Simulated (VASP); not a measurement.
Here is a VASP 6.6.1 calculation.

The input INCAR:

```
PREC = Accurate ; ENCUT = 520
EDIFF = 1E-6 ; ISMEAR = 0
SIGMA = 0.02 ; LREAL = F
LASPH = T ; NELM = 120
ALGO = Normal ; ISIF = 2
LWAVE = F ; LCHARG = F
LDIPOL = T ; IDIPOL = 3
DIPOL = 0.5 0.5 0.500 ; GGA = PE
IVDW = 12 ; NBANDS = 11
GGA_COMPAT = F ; NELMDL = -8
```

The input KPOINTS:

```
Automatic mesh
0
Gamma
  6 6 1
```

The input POSCAR:

```
MgSe
1.0
    3.9730000000      0.0000000000      0.0000000000
   -1.9865000000      3.4407189292      0.0000000000
    0.0000000000      0.0000000000     28.0000000000
Mg Se
1 1
Direct
    0.3333333333      0.6666666667      0.5127500000
    0.6666666667      0.3333333333      0.4872500000
```

Potentials or basis: VASP PAW PBE potentials, release 64 (Mg, Se).

Command:

```bash
$ cat potpaw_PBE.64/Mg/POTCAR potpaw_PBE.64/Se/POTCAR > POTCAR
$ mpirun -np 1 vasp_std > vasp.out
```

Task: Predict the band gap on the k mesh.

Result: 2.38 eV.

Task: Predict the largest force.

Result: 0.121 eV/Å.

Forces in eV/Å, atoms in the order of the input:
```
Mg   0.000  0.000 -0.121
Se   0.000  0.000  0.121
```

Time and hardware: the PBE+D3(BJ) single point behind this (2 atoms in its input) took 2.1 min on one MPI rank of Intel Xeon 8259CL. The host was shared with other jobs.
